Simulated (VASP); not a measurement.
# CdS (Imm2) in VASP: single point with HSE06

Aim: the single point of CdS with HSE06.

Program: VASP 6.6.1. These are calculated values, not measurements. Logs are shortened: lines on timing, memory, paths and dates and some standing lists are left out, and cuts for length are marked.

## Step 1: The cell of the first run

Symmetry: Imm2, No. 44, orthorhombic system. The conventional cell has a = 4.123 Å, b = 4.191 Å, c = 5.878 Å, α = 90.00°, β = 90.00°, γ = 90.00°. Within 3.4 Å of Cd (site symmetry mm2) lie 4 S at 2.54 to 2.55 Å. Within 3.4 Å of S (site symmetry mm2) lie 4 Cd at 2.54 to 2.55 Å.

## Step 2: Single point, HSE06 (shear xy strain -1.6%)

Contents of POSCAR:

```
CdS
1.0
   -0.0241015617      2.9392148400      2.9392148400
    2.9392148400     -0.0241015617      2.9392148400
    2.9151132783      2.9151132783      0.0000000000
Cd S
1 1
Direct
   -0.0018162356     -0.0018162356      0.0018162356
    0.2518162356      0.2518162356      0.2481837644
```

Contents of INCAR.step1:

```
SYSTEM = CdS
PREC     = Accurate       ! precision mode
ENCUT    = 520            ! plane-wave cutoff, eV
EDIFF    = 1E-5           ! SCF threshold, eV
ISMEAR   = 0              ! smearing method
SIGMA    = 0.01           ! smearing width, eV
LREAL    = .FALSE.        ! projectors in reciprocal space
LASPH    = .TRUE.         ! aspherical terms in the spheres
NELM     = 100            ! most SCF steps
ALGO     = Normal         ! electronic algorithm
ISIF     = 2              ! what is computed and relaxed
LWAVE    = .TRUE.         ! write WAVECAR
LCHARG   = .FALSE.        ! write CHGCAR
GGA      = PE             ! functional
NBANDS   = 16             ! bands
KPAR     = 2
```

Contents of INCAR.step2:

```
SYSTEM = CdS
PREC     = Accurate       ! precision mode
ENCUT    = 520            ! plane-wave cutoff, eV
EDIFF    = 1E-7           ! SCF threshold, eV
ISMEAR   = 0              ! smearing method
SIGMA    = 0.01           ! smearing width, eV
LREAL    = .FALSE.        ! projectors in reciprocal space
LASPH    = .TRUE.         ! aspherical terms in the spheres
NELM     = 100            ! most SCF steps
ALGO     = Normal         ! electronic algorithm
ISIF     = 2              ! what is computed and relaxed
LWAVE    = .FALSE.        ! write WAVECAR
LCHARG   = .FALSE.        ! write CHGCAR
GGA      = PE             ! functional
LHFCALC  = .TRUE.         ! exact exchange
HFSCREEN = 0.2079         ! screening, 1/A
PRECFOCK = Normal       
ISTART   = 1            
NBANDS   = 16             ! bands
KPAR     = 2
```

Contents of KPOINTS:

```
regular mesh
0
G
  6 6 6
  0 0 0
```

Potentials or basis: VASP PAW PBE potentials, release 64 (Cd, S).

Launch:

```
cat potpaw_PBE.64/Cd/POTCAR potpaw_PBE.64/S/POTCAR > POTCAR
cp INCAR.step1 INCAR
mpirun -np 2 vasp_std > vasp.out
cp INCAR.step2 INCAR
mpirun -np 2 vasp_std > vasp.out
```

OUTCAR:

```text
SYSTEM = CdS
   PREC = Accurate
   ENCUT = 520
   EDIFF = 1E-7
   ISMEAR = 0
   LREAL = .FALSE.
   LASPH = .TRUE.
   NELM = 100
   ISIF = 2
   GGA = PE
   LHFCALC = .TRUE.
   HFSCREEN = 0.2079
   PRECFOCK = Normal
   ISTART = 1

 ion  position               nearest neighbor table
   1  0.998  0.998  0.002-   2 2.54   2 2.54   2 2.55   2 2.55
   2  0.252  0.252  0.248-   1 2.54   1 2.54   1 2.55   1 2.55

  LATTYP: Found a body centered orthorhombic cell.
 ALAT       =     4.1225927340
 B/A-ratio  =     1.0165355919
 C/A-ratio  =     1.4259059915

  Lattice vectors:

 A1 = (   0.0241015617,  -2.9392148400,  -2.9392148400)
 A2 = (  -0.0241015617,   2.9392148400,  -2.9392148400)
 A3 = (   2.9392148400,  -0.0241015617,   2.9392148400)

Analysis of symmetry for initial positions (statically):
=====================================================================
 Subroutine PRICEL returns:
 Original cell was already a primitive cell.

 Routine SETGRP: Setting up the symmetry group for a
 body centered orthorhombic supercell.

 Subroutine GETGRP returns: Found  4 space group operations
 (whereof  4 operations were pure point group operations)
 out of a pool of  8 trial point group operations.

The static configuration has the point symmetry C_2v.

Analysis of symmetry for dynamics (positions and initial velocities):
=====================================================================
 Subroutine PRICEL returns:
 Original cell was already a primitive cell.

 Routine SETGRP: Setting up the symmetry group for a
 body centered orthorhombic supercell.

 Subroutine GETGRP returns: Found  4 space group operations
 (whereof  4 operations were pure point group operations)
 out of a pool of  8 trial point group operations.

The dynamic configuration has the point symmetry C_2v.

 Subroutine INISYM returns: Found  4 space group operations
 (whereof  4 operations are pure point group operations),
 and found     1 'primitive' translations

----------------------------------------------------------------------------------------

                                     Primitive cell

  volume of cell :      50.7802

[... 91 lines left out ...]
   NSW    =      0    number of steps for IOM
   IBRION =     -1    ionic relax: 0-MD 1-quasi-New 2-CG
   NFREE  =      0    steps in history (QN), initial steepest desc. (CG)
   ISIF   =      2    stress and relaxation
   ISYM   =      3    0-nonsym 1-usesym 2-fastsym
   POTIM  = 0.5000    time-step for ionic-motion
   TEBEG  =    0.0;   TEEND  =   0.0 temperature during run
   PSTRESS=    0.0 pullay stress
   NELECT =      18.0000    total number of electrons
   NUPDOWN=      -1.0000    fix difference up-down
   EMIN   =  10.00;   EMAX   =-10.00  energy-range for DOS
   EFERMI =   0.00;   METHOD = LEGACY
   ISMEAR =     0;   SIGMA  =   0.01  broadening in eV -4-tet -1-fermi 0-gaus
   EFERMI_NEDOS =   21; number of points for ismear=-14 and -15
   IALGO  =     38    algorithm
   IMIX   =      1    mixing-type and parameters
     AMIX     =   0.40;   BMIX     =  1.00
     AMIX_MAG =   1.60;   BMIX_MAG =  1.00
  volume/ion in A,a.u.               =      25.39       171.34
  Fermi-wavevector in a.u.,A,eV,Ry     =   1.158601  2.189439 18.263880  1.342357
  Thomas-Fermi vector in A             =   2.295202
   LORBIT       =      0    0 simple, 1 ext, 2 COOP (PROOUT), +10 PAW based schemes
   GGA     = PE    functional components
   LHFCALC =     T    Hartree Fock is set to
   PRECFOCK=normal    Normal, Fast or Accurate (Low or Medium for compatibility)
   ENCUT4O =  -1.0   cutoff for four orbital integrals eV
   NKREDX  =     1    reduce k-point grid by
   NKREDY  =     1    reduce k-point grid by
   NKREDZ  =     1    reduce k-point grid by
   AEXX    =    0.2500 exact exchange contribution
   HFSCREEN=    0.2079 screening length (either q_TF or 0.3 A-1)
   HFSCREENC=   0.2079 screening length for correlation (either q_TF or 0.3 A-1)
   ENCUTFOCK=  -1.0 apply spherical cutoff to Coloumb kernel
   IVDW    =     0    specifies the selected vdW correction
   LEPSILON=     F    determine dielectric tensor
   LRPA    =     F    only Hartree local field effects (RPA)
 non-spin polarized calculation
 Gauss-broadening in eV      SIGMA  =   0.01
  energy-cutoff  :      520.00
  volume of cell :       50.78
 maximum number of plane-waves:      1380
  NGX = 24; NGY = 24; NGZ = 24

 number of electron      18.0000004 magnetization

 Free energy of the ion-electron system (eV)
  ---------------------------------------------------
  ext. energy  EPLUGINS =         0.00000000
  ---------------------------------------------------
  free energy    TOTEN  =        -7.61920449 eV

  energy without entropy =       -7.61920449  energy(sigma->0) =       -7.61920449

 E-fermi :   0.5646     XC(G=0):  -7.5076

 val. band max:        0.5037672936   @ k =   0.0000   0.0000   0.0000
 cond. band min:       2.5791866050   @ k =   0.0000   0.0000   0.0000
 fundamental gap:      2.0754193114
 Fermi energy:         0.5646407240

 k-point     1 :       0.0000    0.0000    0.0000
  band No.  band energies     occupation
      1     -12.9419      2.00000
      2      -8.3116      2.00000
      3      -8.3078      2.00000
      4      -8.3031      2.00000
      5      -7.8555      2.00000
      6      -7.8552      2.00000
[... 433 lines left out ...]
      3      -8.0317      2.00000
      4      -7.9768      2.00000
      5      -7.7979      2.00000
      6      -7.3919      2.00000
[... 8 lines left out ...]
     15      14.5686      0.00000
     16      15.5260      0.00000

 [... further k-points ...]

------------------------ aborting loop because EDIFF is reached ----------------------------------------

  FORCE on cell =-STRESS in cart. coord.  units (eV):
  Direction    XX          YY          ZZ          XY          YZ          ZX
  --------------------------------------------------------------------------------------
  -------------------------------------------------------------------------------------
  Total        0.1644575      0.1644575      0.1638360      0.1396794      0.0000000      0.0000000
  in kB        5.1888303      5.1888303      5.1692210      4.4070532      0.0000000      0.0000000
  external PRESSURE =       5.1822939 kB  Pullay stress =       0.0000000 kB

 VOLUME and BASIS-vectors are now :
 -----------------------------------------------------------------------------
  energy-cutoff  :      520.00
  volume of cell :       50.78
      direct lattice vectors                 reciprocal lattice vectors
    -0.024101562  2.939214840  2.939214840    -0.168729873  0.168729873  0.170113458
     2.939214840 -0.024101562  2.939214840     0.168729873 -0.168729873  0.170113458
     2.915113278  2.915113278  0.000000000     0.171519921  0.171519921 -0.170113458

 POSITION                                       TOTAL-FORCE (eV/Angst)
 -----------------------------------------------------------------------------------
      2.91511      2.91511      5.86775        -0.000000     -0.000000      0.002684
      1.45756      1.45756      1.48028         0.000000      0.000000     -0.002684
 -----------------------------------------------------------------------------------
    total drift:                               -0.000000     -0.000000      0.000197

  FREE ENERGIE OF THE ION-ELECTRON SYSTEM (eV)
  ---------------------------------------------------
  free  energy   TOTEN  =        -7.6192044859 eV

  energy  without entropy=       -7.6192044859  energy(sigma->0) =       -7.61920449
```

It took 71 min on 2 MPI ranks of AMD EPYC 7R32 (Zen 2), shared host; peak memory 0.3 GiB.

Results:

* Free energy: -7.6192 eV
* Pressure: 0.5 GPa
* Band gap on the k mesh: 2.08 eV

Forces on the atoms (eV/Å):
```
Cd   0.000  0.000  0.003
S    0.000  0.000 -0.003
```

Caveat: the cell differs from its parent crystal (shear xy strain -1.6%); the structure was generated, so it needn't be the stable form of CdS; the PAW data sets were made with another functional, which shifts forces and pressure a little.
